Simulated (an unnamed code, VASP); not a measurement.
**One calculation of In, two programs**

Contents of INCAR:

```
PREC = Accurate
ENCUT = 600
EDIFF = 1E-6
ISMEAR = 0
SIGMA = 0.1
LREAL = F
LASPH = T
NELM = 60
ALGO = Normal
ISIF = 3
LWAVE = F
LCHARG = F
GGA = PS
IBRION = 2
NSW = 80
EDIFFG = -0.05
```

The input KPOINTS:

```
Automatic mesh
0
Gamma
  8 8 8
```

Contents of POSCAR:

```
In
1.0
    0.0000000000      2.0330835646      2.0330835646
    2.0330835646      0.0000000000      2.0330835646
    2.0330835646      2.0330835646      0.0000000000
In
1
Direct
    0.0000000000      0.0000000000      0.0000000000
```

Input for the unnamed code:

```yaml
crystal:
  lattice:
    - [0.0, 2.0330835646, 2.0330835646]
    - [2.0330835646, 0.0, 2.0330835646]
    - [2.0330835646, 2.0330835646, 0.0]
  atoms:
    - { symbol: In, position: [0.0, 0.0, 0.0] }
basis:
  ecutwfc: 420
kpoints:
  mp_grid: { grid: [8, 8, 8] }
hamiltonian:
  xc: pbesol
scf:
  occupations: { method: gaussian, width: 0.1 }
output:
  forces: true
  stress: true
  eigenvalues: true
relax:
  adjacent_minimum: "off"
  f_tol: 0.05
  max_steps: 60
  cell: { stress_tol: 0.5 }
```

Alike in both runs: task relaxation of cell and atoms; functional PBEsol; k mesh 8 × 8 × 8; occupations gaussian, width 0.1 eV; no spin polarisation.

```csv
,VASP,unnamed code
version,VASP 6.6.1,unnamed code
potentials or method,"VASP PAW PBE potentials, release 64 (In_d), cutoff 600 eV","scalar-relativistic, plane waves, PAW"
valence electrons in the cell,13,13
```

```tsv
	VASP	unnamed code	unnamed code less VASP
gap on the k mesh at the Fermi level, each at its own relaxed structure (eV)	none	none	-
relaxed volume (Å³/atom)	25.67	25.41	-0.261
relaxed cell length with the largest relative difference (Å)	3.311	3.300	-0.0113
```

VASP's potentials were made for PBE, not for PBEsol. A gap of «none» marks a metal or a gap that the smearing closes.

Noted on VASP's run: the volume moved by over 15 %.

How long it took:

- unnamed code: 5 s of wall time on 1 thread of an Arm Neoverse V1, started by `dft run input.yaml --threads 1 --pin off --max-ram 2560MiB --backend cpu --events-out ev --progress --plain --runs-dir out`.

Each run was timed once on a shared host, so it is rough. The unnamed code's time covers its whole relaxation, of 8 steps. The unnamed code was a development build. These times show the scale of the cost.
